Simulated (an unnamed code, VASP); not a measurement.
**Two plane-wave programs on NiO2**

```xyz
6
Lattice="2.9122 0.0000 0.0000 -1.4561 2.5220 0.0000 0.0000 0.0000 10.5553" Properties=species:S:1:pos:R:3 pbc="T T T"
Ni    0.0104    0.0008    5.3182
Ni   -0.0666   -0.0154    0.0500
O     0.0150    1.6475    6.2297
O    -0.0334    1.7115    9.6672
O     1.4703    0.8154    4.3396
O     1.4436    0.8471    0.9800
```

Alike in both runs: task single point; functional PBEsol; k mesh 5 × 5 × 2; occupations gaussian, width 0.1 eV; collinear spin.

|  | VASP | unnamed code |
| --- | --- | --- |
| version | VASP 6.6.1 | unnamed code |
| potentials or method | VASP PAW PBE potentials, release 64 (Ni, O) | scalar-relativistic, plane waves, PAW |
| plane-wave cutoff (eV) | 600 | 425 |
| valence electrons in the cell | 44 | 60 |

The unnamed code gave:

| Quantity | Value |
| --- | --- |
| gap on the k mesh at the Fermi level (eV) | 1.16 |
| rms of the force components (eV/Å) | 0.622 |
| net moment per atom (μB) | 0.00 |

Q: Which values does VASP return?

A: gap on the k mesh at the Fermi level (eV): 1.15; rms of the force components (eV/Å): 0.610; net moment per atom (μB): 0.00.

VASP's potentials were made for PBE, not for PBEsol. Atom by atom the forces differ by 0.020 eV/Å (rms over components). VASP's potentials hold 44 valence electrons a cell and the unnamed code's 60, so a difference there can come from the potentials and not from the codes. The unnamed code's warnings: seeded moment not kept, stability check not made.

The k mesh is coarse, so the values compare programs but aren't converged.

How long it took:

- unnamed code: 24 s of wall time on 2 threads of an Arm Neoverse V1, started by `dft run input.yaml --threads 2 --pin off --max-ram 6144MiB --backend cpu --events-out ev --progress --plain --runs-dir out`.

Each time is that of a single run on a host shared with other jobs, which can slow it. A run may also have computed things that aren't shown. The unnamed code was a development build.
